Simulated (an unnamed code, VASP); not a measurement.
## MgF2 in VASP and in the unnamed code

INCAR

```
PREC = Accurate ; ENCUT = 600
EDIFF = 1E-6 ; ISMEAR = -1
SIGMA = 0.02 ; LREAL = False
LASPH = True ; NELM = 120
ALGO = Normal ; ISIF = 2
LWAVE = False ; LCHARG = True
GGA = PE ; LELF = True
LVHAR = True ; NBANDS = 25
GGA_COMPAT = False
```

KPOINTS

```
Automatic mesh
0
Gamma
  6 6 8
```

POSCAR

```
MgF2
1.0
    4.6220162608      0.0000000000      0.0000000000
    0.0000000000      4.6220162608      0.0000000000
    0.0000000000      0.0000000000      3.0461115451
Mg F
2 4
Direct
    0.0000000000      0.0000000000      0.0000000000
    0.5000000000      0.5000000000      0.5000000000
    0.3029506050      0.3029506050      0.0000000000
    0.1970493950      0.8029506050      0.5000000000
    0.6970493950      0.6970493950      0.0000000000
    0.8029506050      0.1970493950      0.5000000000
```

Input for the unnamed code:

```yaml
crystal:
  lattice:
    - [4.6220162608, 0.0, 0.0]
    - [0.0, 4.6220162608, 0.0]
    - [0.0, 0.0, 3.0461115451]
  atoms:
    - { symbol: Mg, position: [0.0, 0.0, 0.0] }
    - { symbol: Mg, position: [0.5, 0.5, 0.5] }
    - { symbol: F, position: [0.302950605, 0.302950605, 0.0] }
    - { symbol: F, position: [0.197049395, 0.802950605, 0.5] }
    - { symbol: F, position: [0.697049395, 0.697049395, 0.0] }
    - { symbol: F, position: [0.802950605, 0.197049395, 0.5] }
kpoints:
  mp_grid: { grid: [6, 6, 8] }
  band_path:
    path:
      - [[0.0, 0.0, 0.0], [2.087528479545e-51, 0.5, 0.0], [0.5, 0.5, 0.0], [0.0, 0.0, 0.0], [0.0, 0.0, 0.5], [2.087528479545e-51, 0.5, 0.5], [0.5, 0.5, 0.5], [0.0, 0.0, 0.5]]
      - [[2.087528479545e-51, 0.5, 0.0], [2.087528479545e-51, 0.5, 0.5]]
      - [[0.5, 0.5, 0.0], [0.5, 0.5, 0.5]]
    npoints: 10
hamiltonian:
  xc: pbe
scf:
  occupations: { method: fermi_dirac, width: 0.02 }
  n_extra_bands: 5
output:
  forces: true
  stress: true
  eigenvalues: true
  write_density: true
  write_potential: true
  elf: true
  volumetric_format: npy
```

Alike in both runs: task single point; functional PBE; k mesh 6 × 6 × 8; occupations fermi-dirac, width 0.02 eV; no spin polarisation.

|  | VASP | unnamed code |
| --- | --- | --- |
| version | VASP 6.6.1 | unnamed code |
| potentials or method | VASP PAW PBE potentials, release 64 (Mg, F) | plane waves, PAW |
| plane-wave cutoff (eV) | 600 | 420 |
| valence electrons in the cell | 32 | 48 |

VASP gave:

* gap on the k mesh at the Fermi level (eV): 7.12
* pressure (GPa): 3.9
* traceless stress, the component that is largest in VASP (GPa): 0.28
* rms of the force components (eV/Å): 0.012

Question: What did the unnamed code give for the same quantities?

Answer: gap on the k mesh at the Fermi level (eV): 7.16; pressure (GPa): 4.9; traceless stress, the component that is largest in VASP (GPa): 0.34; rms of the force components (eV/Å): 0.013.

Atom by atom the forces differ by 0.001 eV/Å (rms over components). The functional is the same, so the differences come from potentials, cutoffs and numerics. VASP's potentials hold 32 valence electrons a cell and the unnamed code's 48, so a difference there can come from the potentials and not from the codes.

Run times:

|  | VASP | unnamed code |
| --- | --- | --- |
| wall time | not given | 3 s |
| run on | 1 core | 2 threads |
| processor | Intel Xeon 6975P-C (Granite Rapids) | AMD EPYC 7R13 (Zen 3) |
| launch command | `mpirun -np 1 vasp_std > vasp.out` | `dft run input.yaml --threads 2 --pin off --max-ram 20275MiB --backend cpu --events-out ev --progress --plain --runs-dir out` |

Each time is that of a single run on a host shared with other jobs, which can slow it. A run may also have computed things that aren't shown. The unnamed code was a development build. These times show the scale of the cost.
